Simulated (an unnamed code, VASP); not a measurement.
Ni in VASP and in the unnamed code

```xyz
2
Lattice="2.4063 0.0000 0.0000 -1.2031 2.0839 0.0000 0.0000 0.0000 4.0341" Properties=species:S:1:pos:R:3 pbc="T T T"
Ni    0.0000    1.3893    1.0085
Ni    1.2031    0.6946    3.0256
```

Alike in both runs: task single point; functional r2SCAN; k mesh 17 × 17 × 9; occupations fermi-dirac, width 0.05 eV; collinear spin.

|  | VASP | unnamed code |
| --- | --- | --- |
| version | VASP 6.6.1 | unnamed code |
| potentials or method | VASP PAW PBE potentials, release 64 (Ni) | plane waves (500 eV) with PAW, scalar-relativistic |
| plane-wave cutoff (eV) | 520 | 500 |
| valence electrons in the cell | 20 | 36 |

```csv
,VASP,unnamed code,unnamed code less VASP
pressure (GPa),10.2,9.8,-0.36
"traceless stress, the component that is largest in VASP (GPa)",-1.90,-1.91,-0.009
net moment per atom (μB),0.67,0.68,+0.008
size of the moment on the site where the two differ most (μB),0.69,0.74,+0.059
```

VASP's potentials were made for PBE, not for r2SCAN. Site moments also hang on the region over which each program counts them. VASP's potentials hold 20 valence electrons a cell and the unnamed code's 36, so a difference there can come from the potentials and not from the codes. The unnamed code's warnings: stability check not made.

Run times:

- unnamed code: 75 s of wall time on 1 thread of an Intel Xeon Platinum 8259CL (Skylake/Cascade Lake), started by `dft run input.yaml --threads 1 --pin off --max-ram 3584MiB --backend cpu --events-out ev --progress --plain --runs-dir out`.

Each time is that of a single run on a shared host, so it is rough. A run may also have computed things that aren't shown. The unnamed code was a development build. These times show the scale of the cost.
